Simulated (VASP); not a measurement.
# Ga2O3 (v.b) (R-3c) in VASP: further runs

Runs on Ga2O3 (v.b). Level: PBE. Tasks: single point.

Program: VASP 6.6.1. These are calculated values, not measurements. Logs are shortened: lines on timing, memory, paths and dates and some standing lists are left out, and cuts for length are marked.

**1. The cell of the first run**

Symmetry: R-3c, No. 167, trigonal system. The conventional cell has a = 5.000 Å, b = 5.000 Å, c = 13.470 Å, α = 90.00°, β = 90.00°, γ = 120.00°. Within 2.6 Å of Ga (site symmetry 3) lie 6 O at 1.93 to 2.08 Å. O (site symmetry 2) has 4 Ga at 1.93 to 2.08 Å within 2.6 Å.

**2. Single point, PBE**

Input file INCAR:

```
PREC = Accurate
ENCUT = 600
EDIFF = 1E-6
ISMEAR = 0
SIGMA = 0.1
LREAL = F
LASPH = T
NELM = 120
ALGO = Normal
ISIF = 2
LWAVE = F
LCHARG = F
GGA = PE
NBANDS = 55
GGA_COMPAT = F
```

Input file KPOINTS:

```
regular mesh
0
Gamma
  6 6 6
```

Input file POSCAR:

```
Ga2O3
1.0
    2.5000000000      1.4433757000      4.4900000000
   -2.5000000000      1.4433757000      4.4900000000
    0.0000000000     -2.8867513000      4.4900000000
Ga O
4 6
Direct
    0.3550000000      0.3550000000      0.3550000000
    0.1450000000      0.1450000000      0.1450000000
    0.6450000000      0.6450000000      0.6450000000
    0.8550000000      0.8550000000      0.8550000000
    0.5550000000      0.9450000000      0.2500000000
    0.2500000000      0.5550000000      0.9450000000
    0.9450000000      0.2500000000      0.5550000000
    0.4450000000      0.0550000000      0.7500000000
    0.7500000000      0.4450000000      0.0550000000
    0.0550000000      0.7500000000      0.4450000000
```

Potentials or basis: VASP PAW PBE potentials, release 64 (Ga_d, O).

On the command line:

```bash
> cat potpaw_PBE.64/Ga_d/POTCAR potpaw_PBE.64/O/POTCAR > POTCAR
> mpirun -np 1 vasp_std > vasp.out
```

OUTCAR:

```text
PREC = Accurate
   ENCUT = 600
   EDIFF = 1E-6
   ISMEAR = 0
   LREAL = F
   LASPH = T
   NELM = 120
   ISIF = 2
   GGA = PE

 ion  position               nearest neighbor table
   1  0.355  0.355  0.355-   8 1.93   9 1.93  10 1.93   6 2.08   5 2.08   7 2.08   2 2.83
   2  0.145  0.145  0.145-   8 1.93  10 1.93   9 1.93   7 2.08   5 2.08   6 2.08   1 2.83
   3  0.645  0.645  0.645-   5 1.93   6 1.93   7 1.93   9 2.08   8 2.08  10 2.08   4 2.83
   4  0.855  0.855  0.855-   5 1.93   7 1.93   6 1.93  10 2.08   8 2.08   9 2.08   3 2.83
   5  0.555  0.945  0.250-   3 1.93   4 1.93   1 2.08   2 2.08
   6  0.250  0.555  0.945-   3 1.93   4 1.93   1 2.08   2 2.08
   7  0.945  0.250  0.555-   4 1.93   3 1.93   2 2.08   1 2.08
   8  0.445  0.055  0.750-   1 1.93   2 1.93   3 2.08   4 2.08
   9  0.750  0.445  0.055-   1 1.93   2 1.93   3 2.08   4 2.08
  10  0.055  0.750  0.445-   2 1.93   1 1.93   4 2.08   3 2.08

  LATTYP: Found a trigonal (rhomboedric) cell.
 ALAT       =     5.3379240732
 COS(alpha) =     0.5613024302

  Lattice vectors:

 A1 = (   2.5000000000,   1.4433757000,   4.4900000000)
 A2 = (  -2.5000000000,   1.4433757000,   4.4900000000)
 A3 = (   0.0000000000,  -2.8867513000,   4.4900000000)

Analysis of symmetry for initial positions (statically):
=====================================================================
 Subroutine PRICEL returns:
 Original cell was already a primitive cell.

 Routine SETGRP: Setting up the symmetry group for a
 trigonal (rhombohedral) supercell.

 Subroutine GETGRP returns: Found 12 space group operations
 (whereof  6 operations were pure point group operations)
 out of a pool of 12 trial point group operations.

The static configuration has the point symmetry S_6 .
 The point group associated with its full space group is D_3d.

Analysis of symmetry for dynamics (positions and initial velocities):
=====================================================================
 Subroutine PRICEL returns:
 Original cell was already a primitive cell.

 Routine SETGRP: Setting up the symmetry group for a
 trigonal (rhombohedral) supercell.

 Subroutine GETGRP returns: Found 12 space group operations
 (whereof  6 operations were pure point group operations)
 out of a pool of 12 trial point group operations.

The dynamic configuration has the point symmetry S_6 .
 The point group associated with its full space group is D_3d.

 Subroutine INISYM returns: Found 12 space group operations
 (whereof  6 operations are pure point group operations),
 and found     1 'primitive' translations

----------------------------------------------------------------------------------------

                                     Primitive cell

  volume of cell :      97.2114

  direct lattice vectors                    reciprocal lattice vectors
     2.500000000  1.443375700  4.490000000     0.200000000  0.115470054  0.074239049
    -2.500000000  1.443375700  4.490000000    -0.200000000  0.115470054  0.074239049
     0.000000000 -2.886751300  4.490000000     0.000000000 -0.230940109  0.074239051

  length of vectors
     5.337924073  5.337924073  5.337924041     0.242579409  0.242579409  0.242579411

  position of ions in fractional coordinates (direct lattice)
     0.355000000  0.355000000  0.355000000
     0.145000000  0.145000000  0.145000000
     0.645000000  0.645000000  0.645000000
     0.855000000  0.855000000  0.855000000
     0.555000000  0.945000000  0.250000000
     0.250000000  0.555000000  0.945000000
     0.945000000  0.250000000  0.555000000
     0.445000000  0.055000000  0.750000000
     0.750000000  0.445000000  0.055000000
     0.055000000  0.750000000  0.445000000

  ion indices of the primitive-cell ions
   primitive index   ion index
                 1           1
                 2           2
                 3           3
                 4           4
                 5           5
                 6           6
                 7           7
                 8           8
                 9           9
                10          10

----------------------------------------------------------------------------------------

 KPOINTS: regular mesh

Automatic generation of k-mesh.
 Grid dimensions read from file:
 generate k-points for:    6    6    6

 Generating k-lattice:

  Cartesian coordinates                     Fractional coordinates (reciprocal lattice)
     0.033333333  0.019245009  0.012373175     0.166666667  0.000000000 -0.000000000
    -0.033333333  0.019245009  0.012373175     0.000000000  0.166666667 -0.000000000
     0.000000000 -0.038490018  0.012373175    -0.000000000 -0.000000000  0.166666667

  Length of vectors
     0.040429902  0.040429902  0.040429902

  Shift w.r.t. Gamma in fractional coordinates (k-lattice)
     0.000000000  0.000000000  0.000000000

 Subroutine IBZKPT returns following result:
 ===========================================

 Found     32 irreducible k-points:

 Following reciprocal coordinates:
            Coordinates               Weight
  0.000000  0.000000  0.000000      1.000000
  0.166667 -0.000000  0.000000      6.000000
  0.333333  0.000000  0.000000      6.000000
  0.500000  0.000000  0.000000      3.000000
  0.166667  0.166667  0.000000      6.000000
  0.333333  0.166667  0.000000     12.000000
[... 16 lines left out ...]
  0.500000  0.500000  0.166667      6.000000
 -0.333333  0.500000  0.166667     12.000000
 [... further k-points ...]
   k-points           NKPTS =     32   k-points in BZ     NKDIM =     32   number of bands    NBANDS=     55
   number of dos      NEDOS =    301   number of ions     NIONS =     10
   total plane-waves  NPLWV = 110592
   dimension x,y,z NGX =    48 NGY =   48 NGZ =   48
   dimension x,y,z NGXF=    96 NGYF=   96 NGZF=   96
   ions per type =               4   6
   NGX,Y,Z   is equivalent  to a cutoff of  14.95, 14.95, 14.95 a.u.
   NGXF,Y,Z  is equivalent  to a cutoff of  29.90, 29.90, 29.90 a.u.
 SYSTEM =  unknown system
   PREC   = accura    normal or accurate (medium, high low for compatibility)
   ISTART =      0    job   : 0-new  1-cont  2-samecut
   ICHARG =      2    charge: 1-file 2-atom 10-const
   ISPIN  =      1    spin polarized calculation?
   LNONCOLLINEAR =      F non collinear calculations
   LSORBIT =      F    spin-orbit coupling
   LASPH  =      T    aspherical Exc in radial PAW
   ENCUT  =  600.0 eV  44.10 Ry    6.64 a.u.  10.66 10.66 10.66*2*pi/ulx,y,z
   NELM   =    120;   NELMIN=  2; NELMDL= -5     # of ELM steps
   EDIFF  = 0.1E-05   stopping-criterion for ELM
   LREAL  =      F    real-space projection
   EDIFFG = 0.1E-04   stopping-criterion for IOM
   NSW    =      0    number of steps for IOM
   IBRION =     -1    ionic relax: 0-MD 1-quasi-New 2-CG
   NFREE  =      0    steps in history (QN), initial steepest desc. (CG)
   ISIF   =      2    stress and relaxation
   ISYM   =      2    0-nonsym 1-usesym 2-fastsym
   POTIM  = 0.5000    time-step for ionic-motion
   TEBEG  =    0.0;   TEEND  =   0.0 temperature during run
   PSTRESS=    0.0 pullay stress
   NELECT =      88.0000    total number of electrons
   NUPDOWN=      -1.0000    fix difference up-down
   EMIN   =  10.00;   EMAX   =-10.00  energy-range for DOS
   EFERMI =   0.00;   METHOD = LEGACY
   ISMEAR =     0;   SIGMA  =   0.10  broadening in eV -4-tet -1-fermi 0-gaus
   EFERMI_NEDOS =   21; number of points for ismear=-14 and -15
   IALGO  =     38    algorithm
   IMIX   =      4    mixing-type and parameters
     AMIX     =   0.40;   BMIX     =  1.00
     AMIX_MAG =   1.60;   BMIX_MAG =  1.00
  volume/ion in A,a.u.               =       9.72        65.60
  Fermi-wavevector in a.u.,A,eV,Ry     =   1.583665  2.992693 34.123353  2.507996
  Thomas-Fermi vector in A             =   2.683401
   LORBIT       =      0    0 simple, 1 ext, 2 COOP (PROOUT), +10 PAW based schemes
   GGA     = PE    functional components
   LHFCALC =     F    Hartree Fock is set to
   AEXX    =    0.0000 exact exchange contribution
   IVDW    =     0    specifies the selected vdW correction
   LEPSILON=     F    determine dielectric tensor
   LRPA    =     F    only Hartree local field effects (RPA)
 non-spin polarized calculation
 Gauss-broadening in eV      SIGMA  =   0.10
  energy-cutoff  :      600.00
  volume of cell :       97.21
 maximum number of plane-waves:      3266
 NGX is ok and might be reduce to    48
   NGX = 21   NGY = 21   NGZ = 21

 number of electron      88.0000005 magnetization

 Free energy of the ion-electron system (eV)
  ---------------------------------------------------
  ext. energy  EPLUGINS =         0.00000000
  ---------------------------------------------------
  free energy    TOTEN  =       -59.30157966 eV

  energy without entropy =      -59.30157966  energy(sigma->0) =      -59.30157966

 E-fermi :   4.8821     XC(G=0): -12.1531

 val. band max:        4.4572358981   @ k =  -0.1667   0.1667   0.0000
 cond. band min:       7.2178936137   @ k =   0.0000   0.0000   0.0000
 fundamental gap:      2.7606577156
 Fermi energy:         4.8820918130

 k-point     1 :       0.0000    0.0000    0.0000
  band No.  band energies     occupation
      1     -14.4884      2.00000
      2     -12.5149      2.00000
      3     -12.5149      2.00000
      4     -12.4720      2.00000
      5     -12.4597      2.00000
      6     -12.4597      2.00000
[... 47 lines left out ...]
     54      15.6403      0.00000
     55      16.8121      0.00000

 k-point     2 :       0.1667   -0.0000    0.0000
  band No.  band energies     occupation
      1     -14.3635      2.00000
      2     -12.6336      2.00000
      3     -12.5253      2.00000
      4     -12.5211      2.00000
      5     -12.4716      2.00000
      6     -12.4476      2.00000
[... 47 lines left out ...]
     54      16.2531      0.00000
     55      16.6165      0.00000
[... 1216 lines left out ...]
     54      16.6862      0.00000
     55      16.7468      0.00000

 k-point    24 :      -0.3333    0.5000    0.1667
  band No.  band energies     occupation
      1     -13.4585      2.00000
      2     -13.1496      2.00000
      3     -12.8626      2.00000
      4     -12.7362      2.00000
      5     -12.5028      2.00000
      6     -12.4633      2.00000
[... 47 lines left out ...]
     54      16.5211      0.00000
     55      16.7811      0.00000

 [... further k-points ...]
[... 5 lines left out ...]
  --------------------------------------------------------------------------------------
  -------------------------------------------------------------------------------------
  Total        5.0469741      5.0469740      4.7827914      0.0000000      0.0000000      0.0000000
  in kB       83.1811034     83.1811027     78.8270081      0.0000000      0.0000006      0.0000000
  external PRESSURE =      81.7297381 kB  Pullay stress =       0.0000000 kB

 VOLUME and BASIS-vectors are now :
 -----------------------------------------------------------------------------
  energy-cutoff  :      600.00
  volume of cell :       97.21
      direct lattice vectors                 reciprocal lattice vectors
     2.500000000  1.443375700  4.490000000     0.200000000  0.115470054  0.074239049
    -2.500000000  1.443375700  4.490000000    -0.200000000  0.115470054  0.074239049
     0.000000000 -2.886751300  4.490000000     0.000000000 -0.230940109  0.074239051

 POSITION                                       TOTAL-FORCE (eV/Angst)
 -----------------------------------------------------------------------------------
      0.00000      0.00000      4.78185        -0.000000      0.000000      0.110170
      0.00000      0.00000      1.95315        -0.000000     -0.000000     -0.110170
      0.00000      0.00000      8.68815        -0.000000     -0.000000     -0.110170
      0.00000      0.00000     11.51685        -0.000000      0.000000      0.110170
     -0.97500      1.44338      7.85750        -0.122371     -0.000000     -0.000000
     -0.76250     -1.56606      7.85750         0.061186     -0.105976     -0.000000
      1.73750      0.12269      7.85750         0.061186      0.105976     -0.000000
      0.97500     -1.44338      5.61250         0.122371     -0.000000     -0.000000
      0.76250      1.56606      5.61250        -0.061186      0.105976     -0.000000
     -1.73750     -0.12269      5.61250        -0.061186     -0.105976     -0.000000
 -----------------------------------------------------------------------------------
    total drift:                               -0.000000     -0.000000      0.000000

  FREE ENERGIE OF THE ION-ELECTRON SYSTEM (eV)
  ---------------------------------------------------
  free  energy   TOTEN  =       -59.3015796577 eV

  energy  without entropy=      -59.3015796576  energy(sigma->0) =      -59.30157966
```

Wall time 9.4 min (1 thread of AMD EPYC 7R13, shared host); peak memory 0.37 GiB.

What came out:

```
Free energy            : -59.3016 eV
Pressure               : 8.2 GPa
Largest force          : 0.122 eV/Å
Band gap on the k mesh : 2.76 eV, indirect (least direct gap 3.01 eV)
```

Forces in eV/Å, atoms in the order of the input:
```
Ga   0.000  0.000  0.110
Ga   0.000  0.000 -0.110
Ga   0.000  0.000 -0.110
Ga   0.000  0.000  0.110
O   -0.122  0.000  0.000
O    0.061 -0.106  0.000
O    0.061  0.106  0.000
O    0.122  0.000  0.000
O   -0.061  0.106  0.000
O   -0.061 -0.106  0.000
```

Stress tensor (GPa, compression positive):
```
8.32 0.00 0.00
0.00 8.32 0.00
0.00 0.00 7.88
```

A k mesh can miss the band edges. Expect the measured gap to be larger: semilocal functionals such as PBE lack the derivative discontinuity.

(Continued in part 2 of 2.)
